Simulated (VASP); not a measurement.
# TaW2N4 (C2/m) in VASP: a series of runs

The runs below take TaW2N4 through single point, with PBE.

All numbers are computed with VASP 6.6.1; they aren't measurements. Logs are shortened: lines on timing, memory, paths and dates and some standing lists are left out, and cuts for length are marked.

### 1 The cell of the first run

The structure is monoclinic, space group C2/m (No. 12). The conventional cell has a = 5.902 Å, b = 5.782 Å, c = 4.980 Å, α = 90.00°, β = 125.81°, γ = 90.00°. Within 2.7 Å of Ta (site symmetry 2/m) lie 6 N at 2.07 to 2.15 Å. Within 2.7 Å of W (site symmetry 2) lie 6 N at 2.02 to 2.08 Å and 1 W at 2.64 Å. Within 3.7 Å of N (site symmetry m) lie 4 W at 2.07 to 2.08 Å and 5 Ta at 2.15 to 3.62 Å and 12 N at 2.72 to 3.20 Å. N (site symmetry -1) has 2 W at 2.02 Å and 2 Ta at 2.07 Å and 12 N at 2.73 to 3.03 Å within 3.1 Å.

### 2 Single point, PBE (9.84 Å³/atom)

INCAR reads:

```
SYSTEM = TaW2N4
PREC = Accurate
ENCUT = 520
EDIFF = 1E-6
ISMEAR = 0
SIGMA = 0.1
LREAL = .False.
LASPH = .True.
NELM = 60
ALGO = Normal
ISIF = 2
LWAVE = .False.
LCHARG = .True.
GGA = PE
LELF = .True.
LVHAR = .True.
NBANDS = 38
```

KPOINTS reads:

```
regular mesh
0
Gamma
  8 8 8
  0 0 0
```

POSCAR reads:

```
TaW2N4
1.0
    2.9509943593     -2.8908949530      0.0027913090
    2.9509943593      2.8908949530      0.0027913090
   -2.9173284426      0.0000000000      4.0355126839
Ta W N
1 2 4
Direct
    0.0000000000      0.0000000000      0.5000000000
    0.7281144913      0.2718855087      0.0000000000
    0.2718855087      0.7281144913      0.0000000000
    0.7549675568      0.7549675568      0.9689819167
    0.2450324432      0.2450324432      0.0310180833
    0.5000000000      0.0000000000      0.5000000000
    0.0000000000      0.5000000000      0.5000000000
```

Potentials or basis: VASP PAW PBE potentials, release 64 (Ta_pv, W_sv, N).

Launch:

```sh
> cat potpaw_PBE.64/Ta_pv/POTCAR potpaw_PBE.64/W_sv/POTCAR potpaw_PBE.64/N/POTCAR > POTCAR
> mpirun -np 1 vasp_std > vasp.out
```

OUTCAR:

```text
SYSTEM = TaW2N4
   PREC = Accurate
   ENCUT = 520
   EDIFF = 1E-6
   ISMEAR = 0
   LREAL = .False.
   LASPH = .True.
   NELM = 60
   ISIF = 2
   GGA = PE

 ion  position               nearest neighbor table
   1  0.000  0.000  0.500-   6 2.07   7 2.07   7 2.07   6 2.07   5 2.15   4 2.15   2 2.84   2 2.84
                             3 2.84   3 2.84   3 2.94   2 2.94   3 2.94   2 2.94
   2  0.728  0.272  0.000-   7 2.02   6 2.02   4 2.07   5 2.07   5 2.08   4 2.08   3 2.64   1 2.84
                             1 2.84   1 2.94   1 2.94   3 2.96   3 2.96   3 3.14
   3  0.272  0.728  0.000-   6 2.02   7 2.02   4 2.07   5 2.07   5 2.08   4 2.08   2 2.64   1 2.84
                             1 2.84   1 2.94   1 2.94   2 2.96   2 2.96   2 3.14
   4  0.755  0.755  0.969-   2 2.07   3 2.07   3 2.08   2 2.08   1 2.15
   5  0.245  0.245  0.031-   2 2.07   3 2.07   3 2.08   2 2.08   1 2.15
   6  0.500  0.000  0.500-   2 2.02   3 2.02   1 2.07   1 2.07
   7  0.000  0.500  0.500-   3 2.02   2 2.02   1 2.07   1 2.07

  LATTYP: Found a base centered monoclinic cell.
 ALAT       =     5.9019913589
 B/A-ratio  =     0.9796337464
 C/A-ratio  =     0.8437110063
 COS(beta)  =    -0.5850920927

  Lattice vectors:

 A1 = (   2.9509943593,  -2.8908949530,   0.0027913090)
 A2 = (   2.9509943593,   2.8908949530,   0.0027913090)
 A3 = (  -2.9173284426,   0.0000000000,   4.0355126839)

Analysis of symmetry for initial positions (statically):
=====================================================================
 Subroutine PRICEL returns:
 Original cell was already a primitive cell.

 Routine SETGRP: Setting up the symmetry group for a
 base centered monoclinic supercell.

 Subroutine GETGRP returns: Found  4 space group operations
 (whereof  4 operations were pure point group operations)
 out of a pool of  4 trial point group operations.

The static configuration has the point symmetry C_2h.

Analysis of symmetry for dynamics (positions and initial velocities):
=====================================================================
 Subroutine PRICEL returns:
 Original cell was already a primitive cell.

 Routine SETGRP: Setting up the symmetry group for a
 base centered monoclinic supercell.

 Subroutine GETGRP returns: Found  4 space group operations
 (whereof  4 operations were pure point group operations)
 out of a pool of  4 trial point group operations.

The dynamic configuration has the point symmetry C_2h.

 Subroutine INISYM returns: Found  4 space group operations
 (whereof  4 operations are pure point group operations),
 and found     1 'primitive' translations

----------------------------------------------------------------------------------------

                                     Primitive cell

  volume of cell :      68.9011

  direct lattice vectors                    reciprocal lattice vectors
     2.950994359 -2.890894953  0.002791309     0.169318635 -0.172956821  0.122402804
     2.950994359  2.890894953  0.002791309     0.169318635  0.172956821  0.122402804
    -2.917328443  0.000000000  4.035512684    -0.000234231  0.000000000  0.247630661

  length of vectors
     4.131059081  4.131059081  4.979575069     0.271229254  0.271229254  0.247630771

  position of ions in fractional coordinates (direct lattice)
     0.000000000  0.000000000  0.500000000
     0.728114491  0.271885509  0.000000000
     0.271885509  0.728114491  0.000000000
     0.754967557  0.754967557  0.968981917
     0.245032443  0.245032443  0.031018083
     0.500000000  0.000000000  0.500000000
     0.000000000  0.500000000  0.500000000

  ion indices of the primitive-cell ions
   primitive index   ion index
                 1           1
                 2           2
                 3           3
                 4           4
                 5           5
                 6           6
                 7           7

----------------------------------------------------------------------------------------

 KPOINTS: regular mesh

Automatic generation of k-mesh.
 Grid dimensions read from file:
 generate k-points for:    8    8    8

 Generating k-lattice:

  Cartesian coordinates                     Fractional coordinates (reciprocal lattice)
     0.021164829 -0.021619603  0.015300351     0.125000000 -0.000000000  0.000000000
     0.021164829  0.021619603  0.015300351    -0.000000000  0.125000000  0.000000000
    -0.000029279  0.000000000  0.030953833     0.000000000  0.000000000  0.125000000

  Length of vectors
     0.033903657  0.033903657  0.030953846

  Shift w.r.t. Gamma in fractional coordinates (k-lattice)
     0.000000000  0.000000000  0.000000000

 Subroutine IBZKPT returns following result:
 ===========================================

 Found    150 irreducible k-points:

 Following reciprocal coordinates:
            Coordinates               Weight
  0.000000  0.000000  0.000000      1.000000
  0.125000  0.000000 -0.000000      4.000000
  0.250000  0.000000 -0.000000      4.000000
  0.375000 -0.000000 -0.000000      4.000000
  0.500000  0.000000 -0.000000      2.000000
  0.125000  0.125000 -0.000000      2.000000
[... 16 lines left out ...]
  0.125000  0.000000  0.125000      4.000000
  0.250000 -0.000000  0.125000      4.000000
 [... further k-points ...]
   k-points           NKPTS =    150   k-points in BZ     NKDIM =    150   number of bands    NBANDS=     38
   number of dos      NEDOS =    301   number of ions     NIONS =      7
   total plane-waves  NPLWV =  40960
   dimension x,y,z NGX =    32 NGY =   32 NGZ =   40
   dimension x,y,z NGXF=    64 NGYF=   64 NGZF=   80
   ions per type =               1   2   4
   NGX,Y,Z   is equivalent  to a cutoff of  12.88, 12.88, 13.35 a.u.
   NGXF,Y,Z  is equivalent  to a cutoff of  25.76, 25.76, 26.71 a.u.
 SYSTEM =  TaW2N4
   PREC   = accura    normal or accurate (medium, high low for compatibility)
   ISTART =      0    job   : 0-new  1-cont  2-samecut
   ICHARG =      2    charge: 1-file 2-atom 10-const
   ISPIN  =      1    spin polarized calculation?
   LNONCOLLINEAR =      F non collinear calculations
   LSORBIT =      F    spin-orbit coupling
   LASPH  =      T    aspherical Exc in radial PAW
   ENCUT  =  520.0 eV  38.22 Ry    6.18 a.u.   7.68  7.68  9.26*2*pi/ulx,y,z
   NELM   =     60;   NELMIN=  2; NELMDL= -5     # of ELM steps
   EDIFF  = 0.1E-05   stopping-criterion for ELM
   LREAL  =      F    real-space projection
   EDIFFG = 0.1E-04   stopping-criterion for IOM
   NSW    =      0    number of steps for IOM
   IBRION =     -1    ionic relax: 0-MD 1-quasi-New 2-CG
   NFREE  =      0    steps in history (QN), initial steepest desc. (CG)
   ISIF   =      2    stress and relaxation
   ISYM   =      2    0-nonsym 1-usesym 2-fastsym
   POTIM  = 0.5000    time-step for ionic-motion
   TEBEG  =    0.0;   TEEND  =   0.0 temperature during run
   PSTRESS=    0.0 pullay stress
   NELECT =      59.0000    total number of electrons
   NUPDOWN=      -1.0000    fix difference up-down
   EMIN   =  10.00;   EMAX   =-10.00  energy-range for DOS
   EFERMI =   0.00;   METHOD = LEGACY
   ISMEAR =     0;   SIGMA  =   0.10  broadening in eV -4-tet -1-fermi 0-gaus
   EFERMI_NEDOS =   21; number of points for ismear=-14 and -15
   IALGO  =     38    algorithm
   IMIX   =      4    mixing-type and parameters
     AMIX     =   0.40;   BMIX     =  1.00
     AMIX_MAG =   1.60;   BMIX_MAG =  1.00
  volume/ion in A,a.u.               =       9.84        66.42
  Fermi-wavevector in a.u.,A,eV,Ry     =   1.554593  2.937755 32.882013  2.416760
  Thomas-Fermi vector in A             =   2.658657
   LORBIT       =      0    0 simple, 1 ext, 2 COOP (PROOUT), +10 PAW based schemes
   GGA     = PE    functional components
   LHFCALC =     F    Hartree Fock is set to
   AEXX    =    0.0000 exact exchange contribution
   IVDW    =     0    specifies the selected vdW correction
   LEPSILON=     F    determine dielectric tensor
   LRPA    =     F    only Hartree local field effects (RPA)
 non-spin polarized calculation
 Gauss-broadening in eV      SIGMA  =   0.10
  energy-cutoff  :      520.00
  volume of cell :       68.90
 maximum number of plane-waves:      1868
   NGX = 15   NGY = 15   NGZ = 19

 number of electron      59.0000001 magnetization

 Free energy of the ion-electron system (eV)
  ---------------------------------------------------
  ext. energy  EPLUGINS =         0.00000000
  ---------------------------------------------------
  free energy    TOTEN  =       -73.63629398 eV

  energy without entropy =      -73.62988677  energy(sigma->0) =      -73.63309038

 E-fermi :  10.6484     XC(G=0): -13.4222

 val. band max:       10.6477118696   @ k =   0.5000   0.2500   0.3750
 cond. band min:      10.6540238752   @ k =   0.1250   0.0000   0.3750
 fundamental gap:      0.0063120057
 Fermi energy:        10.6483506641

 k-point     1 :       0.0000    0.0000    0.0000
  band No.  band energies     occupation
      1     -64.9097      2.00000
      2     -64.8307      2.00000
      3     -29.5860      2.00000
      4     -29.4581      2.00000
      5     -29.3258      2.00000
      6     -29.1811      2.00000
[... 30 lines left out ...]
     37      13.5411      0.00000
     38      14.0891      0.00000

 k-point     2 :       0.1250    0.0000   -0.0000
  band No.  band energies     occupation
      1     -64.9076      2.00000
      2     -64.8327      2.00000
      3     -29.5765      2.00000
      4     -29.4495      2.00000
      5     -29.3174      2.00000
      6     -29.1862      2.00000
[... 30 lines left out ...]
     37      13.7605      0.00000
     38      14.1402      0.00000
[... 859 lines left out ...]
     37      14.4601      0.00000
     38      14.5128      0.00000

 k-point    24 :       0.2500   -0.0000    0.1250
  band No.  band energies     occupation
      1     -64.9020      2.00000
      2     -64.8383      2.00000
      3     -29.5533      2.00000
      4     -29.4227      2.00000
      5     -29.3006      2.00000
      6     -29.1877      2.00000
[... 30 lines left out ...]
     37      14.6586      0.00000
     38      14.6956      0.00000

 [... further k-points ...]

------------------------ aborting loop because EDIFF is reached ----------------------------------------

  FORCE on cell =-STRESS in cart. coord.  units (eV):
  Direction    XX          YY          ZZ          XY          YZ          ZX
  --------------------------------------------------------------------------------------
  -------------------------------------------------------------------------------------
  Total       16.4127474     16.4372679     16.3895018      0.0000000      0.0000000      0.0393293
  in kB      381.6502910    382.2204738    381.1097556      0.0000000      0.0000000      0.9145364
  external PRESSURE =     381.6601735 kB  Pullay stress =       0.0000000 kB

 VOLUME and BASIS-vectors are now :
 -----------------------------------------------------------------------------
  energy-cutoff  :      520.00
  volume of cell :       68.90
      direct lattice vectors                 reciprocal lattice vectors
     2.950994359 -2.890894953  0.002791309     0.169318635 -0.172956821  0.122402804
     2.950994359  2.890894953  0.002791309     0.169318635  0.172956821  0.122402804
    -2.917328443  0.000000000  4.035512684    -0.000234231  0.000000000  0.247630661

 POSITION                                       TOTAL-FORCE (eV/Angst)
 -----------------------------------------------------------------------------------
     -1.45866      0.00000      2.01776         0.000000      0.000000      0.000000
      2.95099     -1.31891      0.00279         0.000000     -0.028763      0.000000
      2.95099      1.31891      0.00279         0.000000      0.028763      0.000000
      1.62897      0.00000      3.91455         0.021758      0.000000     -0.043821
      1.35569      0.00000      0.12654        -0.021758      0.000000      0.043821
      0.01683     -1.44545      2.01915         0.000000      0.000000      0.000000
      0.01683      1.44545      2.01915         0.000000      0.000000      0.000000
 -----------------------------------------------------------------------------------
    total drift:                                0.000000     -0.000000     -0.000000

  FREE ENERGIE OF THE ION-ELECTRON SYSTEM (eV)
  ---------------------------------------------------
  free  energy   TOTEN  =       -73.6362939805 eV

  energy  without entropy=      -73.6298867750  energy(sigma->0) =      -73.63309038
```

Wall time 2.6 min (1 thread of Intel Xeon 6975P-C (Granite Rapids), shared host); peak memory 0.45 GiB.

Results:

- Free energy: -73.6363 eV
- Pressure: 38.2 GPa
- Largest force: 0.049 eV/Å
- Band gap on the k mesh: zero (an odd number of electrons rules out a gap without spin polarisation)

Forces on the atoms (eV/Å):
```
Ta   0.000  0.000  0.000
W    0.000 -0.029  0.000
W    0.000  0.029  0.000
N    0.022  0.000 -0.044
N   -0.022  0.000  0.044
N    0.000  0.000  0.000
N    0.000  0.000  0.000
```

Stress tensor (GPa, compression positive):
```
38.17  0.00  0.09
 0.00 38.22  0.00
 0.09  0.00 38.11
```

Caveat: the cell stands under pressure; spin-orbit coupling is left out, which moves the levels of the heavy elements; an odd number of electrons without spin polarisation forces a metal; a magnetic or distorted state may lie lower.

### 3 Single point, PBE (10.17 Å³/atom)

This run uses another cell than the first one, of 10.17 Å³/atom.

INCAR reads:

```
ALGO = Normal
EDIFF = 1E-7
ENCUT = 520
GGA = PE
ISIF = 2
ISMEAR = 0
LASPH = True
LCHARG = True
LELF = True
LREAL = False
LVHAR = True
LWAVE = False
NBANDS = 38
NELM = 60
PREC = Accurate
SIGMA = 0.1
```

KPOINTS reads:

```
k-points
0
Gamma
  8 8 8
```

POSCAR reads:

```
TaW2N4
1.0
    2.9857505877     -2.9169520812      0.0007750311
    2.9857505877      2.9169520812      0.0007750311
   -2.9544924834      0.0000000000      4.0852476825
Ta W N
1 2 4
Direct
    0.0000000000      0.0000000000      0.5000000000
    0.7275325680      0.2724674320      0.0000000000
    0.2724674320      0.7275325680      0.0000000000
    0.7571312641      0.7571312641      0.9735896241
    0.2428687359      0.2428687359      0.0264103759
    0.5000000000      0.0000000000      0.5000000000
    0.0000000000      0.5000000000      0.5000000000
```

Potentials or basis: VASP PAW PBE potentials, release 64 (Ta_pv, W_sv, N).

Launch:

```sh
> cat potpaw_PBE.64/Ta_pv/POTCAR potpaw_PBE.64/W_sv/POTCAR potpaw_PBE.64/N/POTCAR > POTCAR
> mpirun -np 1 vasp_std > vasp.out
```

Run time: 3 min. Hardware: 1 thread of Intel Xeon 6975P-C (Granite Rapids), shared host; peak memory 0.46 GiB.

The run converged. Its results:

* Free energy: -74.0729 eV
* Pressure: 23.7 GPa
* Largest force: 0.044 eV/Å
* Band gap on the k mesh: zero (an odd number of electrons rules out a gap without spin polarisation)

Forces on the atoms (eV/Å):
```
Ta   0.000  0.000  0.000
W    0.000 -0.026  0.000
W    0.000  0.026  0.000
N    0.019  0.000 -0.040
N   -0.019  0.000  0.040
N    0.000  0.000  0.000
N    0.000  0.000  0.000
```

Stress tensor (GPa, compression positive):
```
23.73  0.00  0.06
 0.00 23.79  0.00
 0.06  0.00 23.68
```

Levels at points of the mesh, in eV from the Fermi level:
```tsv
k point	band 28	band 29	band 30	band 31	band 32	band 33
(0.00, 0.00, 0.00)	-1.98	-1.95	-1.54	0.50	0.55	0.69
(0.50, 0.00, 0.00)	-1.79	-1.18	0.30	0.49	1.40	1.65
(0.50, 0.50, 0.00)	-0.12	0.87	1.01	1.75	1.80	2.03
(0.00, 0.00, 0.50)	-3.26	-2.95	-2.95	-0.45	0.73	1.91
(0.50, 0.00, 0.50)	-1.62	-1.30	-0.28	0.85	1.72	1.88
(0.50, 0.50, 0.50)	0.26	0.74	1.22	1.51	1.97	2.00
```

Caveat: the cell stands under pressure; spin-orbit coupling is left out, which moves the levels of the heavy elements; an odd number of electrons without spin polarisation forces a metal; a magnetic or distorted state may lie lower.

### 4 Single point, PBE (atoms taken out)

INCAR reads:

```
PREC = Accurate
ENCUT = 600
EDIFF = 1E-6
ISMEAR = 0
SIGMA = 0.15
LREAL = F
LASPH = T
NELM = 120
ALGO = Normal
ISIF = 2
LWAVE = F
LCHARG = F
GGA = PE
NBANDS = 38
GGA_COMPAT = F
```

KPOINTS reads:

```
regular mesh
0
Gamma
  4 4 3
```

POSCAR reads:

```
TaW2N4
1.0
    5.6202247526     -1.4978789839      0.1878691524
    5.6202247526      1.4978789839      0.1878691524
   -2.1960303913      0.0000000000      4.6190727695
Ta W N
1 2 4
Direct
    0.0000000000      0.0000000000      0.0000000000
    0.7285954586      0.7285954586      0.6909078684
    0.2714045414      0.2714045414      0.3090921316
    0.1134162441      0.1134162441      0.4395582251
    0.8865837559      0.8865837559      0.5604417749
    0.3630795581      0.3630795581      0.0077648820
    0.6369204419      0.6369204419      0.9922351180
```

Launch:

```sh
> cat potpaw_PBE.64/Ta_pv/POTCAR potpaw_PBE.64/W_sv/POTCAR potpaw_PBE.64/N/POTCAR > POTCAR
> mpirun -np 1 vasp_std > vasp.out
```

Wall time 1.8 min (1 thread of Intel Xeon (Emerald Rapids), shared host); peak memory 0.33 GiB.

It converged, with:

```yaml
Free_energy: -74.2933 eV
Pressure: 0.6 GPa
Largest_force: 0.106 eV/Å
Band_gap_on_the_k_mesh: zero (an odd number of electrons rules out a gap without spin polarisation)
```

Forces on the atoms (eV/Å):
```
Ta   0.000  0.000  0.000
W   -0.013  0.000  0.051
W    0.013  0.000 -0.051
N   -0.106  0.000 -0.001
N    0.106  0.000  0.001
N    0.033  0.000 -0.007
N   -0.033  0.000  0.007
```

Stress tensor (GPa, compression positive):
```
 0.79  0.00 -0.15
 0.00  0.50  0.00
-0.15  0.00  0.66
```

Levels at points of the mesh, in eV from the Fermi level:
| k point | band 27 | band 28 | band 29 | band 30 | band 31 | band 32 |
| --- | --- | --- | --- | --- | --- | --- |
| (0.00, 0.00, 0.00) | -2.00 | -1.67 | -1.22 | -0.59 | 0.12 | 1.08 |
| (0.50, 0.00, 0.00) | -2.92 | -1.63 | -0.68 | 0.36 | 1.66 | 2.07 |
| (0.50, 0.50, 0.00) | -2.67 | -1.97 | -0.53 | 0.23 | 0.30 | 1.30 |

Caveat: the k points lie up to 0.55 Å⁻¹ apart, too coarse for converged energies and pressures of a metal; the cell differs from its parent crystal (atoms taken out); spin-orbit coupling is left out, which moves the levels of the heavy elements; an odd number of electrons without spin polarisation forces a metal; a magnetic or distorted state may lie lower.

(Continued in part 2 of 2.)

The gap in the log of VASP goes by the Fermi energy; the results here count the filled bands.